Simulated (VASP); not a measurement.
Here is a VASP 6.6.1 calculation.

Contents of POSCAR:

```
TiO
1.0
    0.0000000000      2.3040873622      2.3040873622
    2.3040873622      0.0000000000      2.3040873622
    2.3040873622      2.3040873622      0.0000000000
Ti O
1 1
Direct
    0.0000000000      0.0000000000      0.0000000000
    0.2500000000      0.2500000000      0.2500000000
```

The input INCAR.step1:

```
SYSTEM = TiO
PREC = Accurate
ENCUT = 1480
ISMEAR = 0
SIGMA = 0.1
LREAL = .FALSE.
LASPH = .TRUE.
NELM = 120
NBANDS = 16
GGA = PE
ALGO = Normal
EDIFF = 1E-5
LWAVE = .TRUE.
LCHARG = .FALSE.
GGA_COMPAT = .FALSE.
```

INCAR.step2

```
SYSTEM = TiO
PREC = Accurate
ENCUT = 1480
EDIFF = 1E-6
ISMEAR = 0
SIGMA = 0.1
LREAL = .FALSE.
LASPH = .TRUE.
NELM = 120
ALGO = Normal
ISIF = 2
LWAVE = .FALSE.
LCHARG = .FALSE.
METAGGA = R2SCAN
LMIXTAU = .TRUE.
NBANDS = 16
ISTART = 1
GGA_COMPAT = .FALSE.
```

The input KPOINTS:

```
regular mesh
0
G
  16 16 16
  0 0 0
```

Potentials or basis: VASP PAW PBE potentials, release 64 (Ti_sv, O_h).

The run is started by

```sh
$ cat potpaw_PBE.64/Ti_sv/POTCAR potpaw_PBE.64/O_h/POTCAR > POTCAR
$ cp INCAR.step1 INCAR
$ mpirun -np 1 vasp_std > vasp.out
$ cp INCAR.step2 INCAR
$ mpirun -np 1 vasp_std > vasp.out
```

Question: Estimate the band gap on the k mesh.

Answer: Zero (bands 9 and 10 overlap by 0.59 eV).

Question: What does it give for the pressure?

Answer: 1.3 GPa.

Caveat: the PAW data sets were made with another functional, which shifts forces and pressure a little; semilocal functionals often make such compounds metallic where correlation or magnetic order opens a gap, which also shifts bond lengths.

Run time: the r2SCAN single point behind this (2 atoms in its input) took 8.9 min of wall time on one MPI rank of Intel Xeon 6975P-C (Granite Rapids). The host was shared, so the time is rough.
